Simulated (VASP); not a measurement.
# Lu (P6_3/mmc) in VASP: a series of runs, part 2 of 2

VASP 6.6.1. The steps go on from the part before.

**3. Electric field gradients, PBEsol**

File INCAR:

```
SYSTEM = Lu
ALGO     = Normal         ! electronic algorithm
EDIFF    = 1E-8           ! SCF threshold, eV
ENCUT    = 520            ! plane-wave cutoff, eV
GGA      = PS             ! functional
ISIF     = 2              ! what is computed and relaxed
ISMEAR   = -1             ! smearing method
LASPH    = .TRUE.         ! aspherical terms in the spheres
LCHARG   = .FALSE.        ! write CHGCAR
LEFG     = .TRUE.       
LREAL    = .FALSE.        ! projectors in reciprocal space
LWAVE    = .FALSE.        ! write WAVECAR
NBANDS   = 32             ! bands
NELM     = 60             ! most SCF steps
PREC     = Accurate       ! precision mode
SIGMA    = 0.03           ! smearing width, eV
```

File KPOINTS:

```
k-points
0
G
  12 12 7
  0 0 0
```

File POSCAR:

```
Lu
1.0
    3.5180521701      0.0000000000      0.0000000000
   -1.7590260851      3.0467225512      0.0000000000
    0.0000000000      0.0000000000      5.4460843400
Lu
2
Direct
    0.3333333333      0.6666666667      0.2500000000
    0.6666666667      0.3333333333      0.7500000000
```

Potentials or basis: VASP PAW PBE potentials, release 64 (Lu).

Launch:

```sh
$ cat potpaw_PBE.64/Lu/POTCAR > POTCAR
$ mpirun -np 1 vasp_std > vasp.out
```

OUTCAR:

```text
SYSTEM = Lu
   EDIFF = 1E-8
   ENCUT = 520
   GGA = PS
   ISIF = 2
   ISMEAR = -1
   LASPH = .TRUE.
   LREAL = .FALSE.
   NELM = 60
   PREC = Accurate

 ion  position               nearest neighbor table
   1  0.333  0.667  0.250-   2 3.40   2 3.40   2 3.40   2 3.40   2 3.40   2 3.40
   2  0.667  0.333  0.750-   1 3.40   1 3.40   1 3.40   1 3.40   1 3.40   1 3.40

  LATTYP: Found a hexagonal cell.
 ALAT       =     3.5180521701
 C/A-ratio  =     1.5480396756

  Lattice vectors:

 A1 = (   3.5180521701,   0.0000000000,   0.0000000000)
 A2 = (  -1.7590260851,   3.0467225512,   0.0000000000)
 A3 = (   0.0000000000,   0.0000000000,   5.4460843400)

Analysis of symmetry for initial positions (statically):
=====================================================================
 Subroutine PRICEL returns:
 Original cell was already a primitive cell.

 Routine SETGRP: Setting up the symmetry group for a
 hexagonal supercell.

 Subroutine GETGRP returns: Found 24 space group operations
 (whereof 12 operations were pure point group operations)
 out of a pool of 24 trial point group operations.

The static configuration has the point symmetry D_3d.
 The point group associated with its full space group is D_6h.

Analysis of symmetry for dynamics (positions and initial velocities):
=====================================================================
 Subroutine PRICEL returns:
 Original cell was already a primitive cell.

 Routine SETGRP: Setting up the symmetry group for a
 hexagonal supercell.

 Subroutine GETGRP returns: Found 24 space group operations
 (whereof 12 operations were pure point group operations)
 out of a pool of 24 trial point group operations.

The dynamic configuration has the point symmetry D_3d.
 The point group associated with its full space group is D_6h.

 Subroutine INISYM returns: Found 24 space group operations
 (whereof 12 operations are pure point group operations),
 and found     1 'primitive' translations

----------------------------------------------------------------------------------------

                                     Primitive cell

  volume of cell :      58.3740

  direct lattice vectors                    reciprocal lattice vectors
     3.518052170  0.000000000  0.000000000     0.284248201  0.164110775  0.000000000
    -1.759026085  3.046722551  0.000000000     0.000000000  0.328221551  0.000000000
     0.000000000  0.000000000  5.446084340     0.000000000  0.000000000  0.183618163

  length of vectors
     3.518052170  3.518052170  5.446084340     0.328221551  0.328221551  0.183618163

  position of ions in fractional coordinates (direct lattice)
     0.333333333  0.666666667  0.250000000
     0.666666667  0.333333333  0.750000000

  ion indices of the primitive-cell ions
   primitive index   ion index
                 1           1
                 2           2

----------------------------------------------------------------------------------------

 KPOINTS: k-points

[... 72 lines left out ...]
   NFREE  =      0    steps in history (QN), initial steepest desc. (CG)
   ISIF   =      2    stress and relaxation
   ISYM   =      2    0-nonsym 1-usesym 2-fastsym
   POTIM  = 0.5000    time-step for ionic-motion
   TEBEG  =    0.0;   TEEND  =   0.0 temperature during run
   PSTRESS=    0.0 pullay stress
   NELECT =      50.0000    total number of electrons
   NUPDOWN=      -1.0000    fix difference up-down
   EMIN   =  10.00;   EMAX   =-10.00  energy-range for DOS
   EFERMI =   0.00;   METHOD = LEGACY
   ISMEAR =    -1;   SIGMA  =   0.03  broadening in eV -4-tet -1-fermi 0-gaus
   EFERMI_NEDOS =   21; number of points for ismear=-14 and -15
   IALGO  =     38    algorithm
   IMIX   =      4    mixing-type and parameters
     AMIX     =   0.40;   BMIX     =  1.00
     AMIX_MAG =   1.60;   BMIX_MAG =  1.00
  volume/ion in A,a.u.               =      29.19       196.96
  Fermi-wavevector in a.u.,A,eV,Ry     =   1.554742  2.938036 32.888309  2.417223
  Thomas-Fermi vector in A             =   2.658784
   LORBIT       =      0    0 simple, 1 ext, 2 COOP (PROOUT), +10 PAW based schemes
   GGA     = PS    functional components
   LHFCALC =     F    Hartree Fock is set to
   AEXX    =    0.0000 exact exchange contribution
   IVDW    =     0    specifies the selected vdW correction
   LEPSILON=     F    determine dielectric tensor
   LRPA    =     F    only Hartree local field effects (RPA)
 non-spin polarized calculation
  energy-cutoff  :      520.00
  volume of cell :       58.37
 maximum number of plane-waves:      1622
 NGX is ok and might be reduce to    28

 number of electron      49.9999995 magnetization

 Free energy of the ion-electron system (eV)
  ---------------------------------------------------
  ext. energy  EPLUGINS =         0.00000000
  ---------------------------------------------------
  free energy    TOTEN  =        -9.88087535 eV

  energy without entropy =       -9.87043575  energy(sigma->0) =       -9.87565555

 E-fermi :   2.0754     XC(G=0): -10.7623

 val. band max:        2.0717180093   @ k =   0.4167  -0.0000   0.4286
 cond. band min:       2.0765244010   @ k =   0.3333   0.1667   0.2857
 fundamental gap:      0.0048063917
 Fermi energy:         2.0754029443

 k-point     1 :       0.0000    0.0000    0.0000
  band No.  band energies     occupation
      1     -54.1189      2.00000
      2     -54.0820      2.00000
      3     -25.0610      2.00000
      4     -24.6366      2.00000
      5     -24.6366      2.00000
      6     -24.5478      2.00000
[... 829 lines left out ...]
     31       6.7696      0.00000
     32       6.9867      0.00000

 [... further k-points ...]

------------------------ aborting loop because EDIFF is reached ----------------------------------------

  FORCE on cell =-STRESS in cart. coord.  units (eV):
  Direction    XX          YY          ZZ          XY          YZ          ZX
  --------------------------------------------------------------------------------------
  -------------------------------------------------------------------------------------
  Total       -0.9691418     -0.9691418     -0.8789567      0.0000000      0.0000000      0.0000000
  in kB      -26.5997983    -26.5997983    -24.1245122      0.0000000      0.0000000      0.0000000
  external PRESSURE =     -25.7747029 kB  Pullay stress =       0.0000000 kB

 VOLUME and BASIS-vectors are now :
 -----------------------------------------------------------------------------
  energy-cutoff  :      520.00
  volume of cell :       58.37
      direct lattice vectors                 reciprocal lattice vectors
     3.518052170  0.000000000  0.000000000     0.284248201  0.164110775  0.000000000
    -1.759026085  3.046722551  0.000000000     0.000000000  0.328221551  0.000000000
     0.000000000  0.000000000  5.446084340     0.000000000  0.000000000  0.183618163

 POSITION                                       TOTAL-FORCE (eV/Angst)
 -----------------------------------------------------------------------------------
     -0.00000      2.03115      1.36152         0.000000     -0.000000      0.000000
      1.75903      1.01557      4.08456        -0.000000      0.000000      0.000000
 -----------------------------------------------------------------------------------
    total drift:                                0.000000     -0.000000      0.000000

  FREE ENERGIE OF THE ION-ELECTRON SYSTEM (eV)
  ---------------------------------------------------
  free  energy   TOTEN  =        -9.8808753481 eV

  energy  without entropy=       -9.8704357472  energy(sigma->0) =       -9.87565555

 Electric field gradients (V/A^2)
---------------------------------------------------------------------
 ion       V_xx      V_yy      V_zz      V_xy      V_xz      V_yz
---------------------------------------------------------------------
   1     -39.484   -39.484    78.967     0.000    -0.000     0.000
   2     -39.484   -39.484    78.967     0.000     0.000    -0.000
---------------------------------------------------------------------

 Electric field gradients after diagonalization (V/A^2)
 (convention: |V_zz| > |V_xx| > |V_yy|)
----------------------------------------------------------------------
 ion       V_xx      V_yy      V_zz     asymmetry (V_yy - V_xx)/ V_zz
----------------------------------------------------------------------
   1     -39.484   -39.483    78.967       0.000
   2     -39.484   -39.483    78.967       0.000
----------------------------------------------------------------------

           NMR quadrupolar parameters

 Cq : quadrupolar parameter    Cq=e*Q*V_zz/h
 eta: asymmetry parameters     (V_yy - V_xx)/ V_zz
 Q  : nuclear electric quadrupole moment in mb (millibarn)
----------------------------------------------------------------------
 ion       Cq(MHz)       eta       Q (mb)
----------------------------------------------------------------------
   1       0.191       0.000       1.000
   2       0.191       0.000       1.000
----------------------------------------------------------------------
```

Run time: 2.2 min. Hardware: 1 thread of Intel Xeon Platinum 8259CL at 2.50GHz (Skylake/Cascade Lake), shared host; peak memory 0.26 GiB.

What came out:

```
Free energy                             : -9.8809 eV
Pressure                                : -2.6 GPa
Band gap on the k mesh                  : zero (bands 25 and 26 overlap by 1.66 eV)
Largest electric field gradient by atom : Lu +79.0 V/Å²
```

Levels at points of the mesh, in eV from the Fermi level:
```
           k point  band 22  band 23  band 24  band 25  band 26  band 27  band 28  band 29
(0.00, 0.00, 0.00)    -4.85    -4.85    -2.38     0.74     2.14     2.14     2.65     2.89
(0.50, 0.00, 0.00)    -4.85    -2.38    -1.40    -0.82    -0.39     1.62     1.78     2.41
```

Electric field gradients, principal values (V/Å²):
| atom | least | middle | greatest (by size) |
| --- | --- | --- | --- |
| 1 Lu | -39.483 | -39.484 | 78.967 |
| 2 Lu | -39.483 | -39.484 | 78.967 |

Caveat: without QUAD_EFG the Cq values of the log hold for a quadrupole moment of 1 mb, not for the nuclei; the PAW data sets were made with another functional, which shifts forces and pressure a little; spin-orbit coupling is left out, which moves the levels of the heavy elements.

The gap in the log of VASP goes by the Fermi energy; the results here count the filled bands.